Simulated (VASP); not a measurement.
Here is a VASP 6.6.1 calculation.

Contents of INCAR:

```
PREC = Accurate
ENCUT = 500
EDIFF = 1E-6
ISMEAR = 0
SIGMA = 0.2
LREAL = False
LASPH = True
NELM = 120
ALGO = Normal
ISIF = 2
LWAVE = False
LCHARG = True
GGA = PE
LELF = True
LVHAR = True
NBANDS = 34
GGA_COMPAT = False
```

File KPOINTS:

```
Automatic mesh
0
Gamma
  4 4 4
```

The input POSCAR:

```
RbAg4
1.0
   -3.4006061445      3.4006061445      2.6753389165
    3.4006061445     -3.4006061445      2.6753389165
    3.4006061445      3.4006061445     -2.6753389165
Rb Ag
1 4
Direct
    0.5000000000      0.5000000000      0.0000000000
    1.0000403941      0.3022097759      0.3022501701
    0.6977902241      1.0000403941      0.6978306182
    0.3022097759     -0.0000403941      0.3021693818
   -0.0000403941      0.6977902241      0.6977498299
```

Potentials or basis: VASP PAW PBE potentials, release 64 (Rb_sv, Ag).

The run is started by

```sh
$ cat potpaw_PBE.64/Rb_sv/POTCAR potpaw_PBE.64/Ag/POTCAR > POTCAR
$ mpirun -np 1 vasp_std > vasp.out
```

Question: What does it give for the pressure?

Answer: 0.2 GPa.

Question: Estimate the band gap on the k mesh.

Answer: Zero (an odd number of electrons rules out a gap without spin polarisation).

Question: Predict the largest force.

Answer: 0.004 eV/Å.

Stress tensor (GPa, compression positive):
```
0.04 0.00 0.00
0.00 0.04 0.00
0.00 0.00 0.64
```

Caveat: the k points lie up to 0.37 Å⁻¹ apart, too coarse for converged energies and pressures of a metal.

Cost: the PBE single point behind this (5 atoms in its input) took 54 s on one MPI rank of Intel Xeon 8481C. The host was shared with other jobs, which can slow a run.
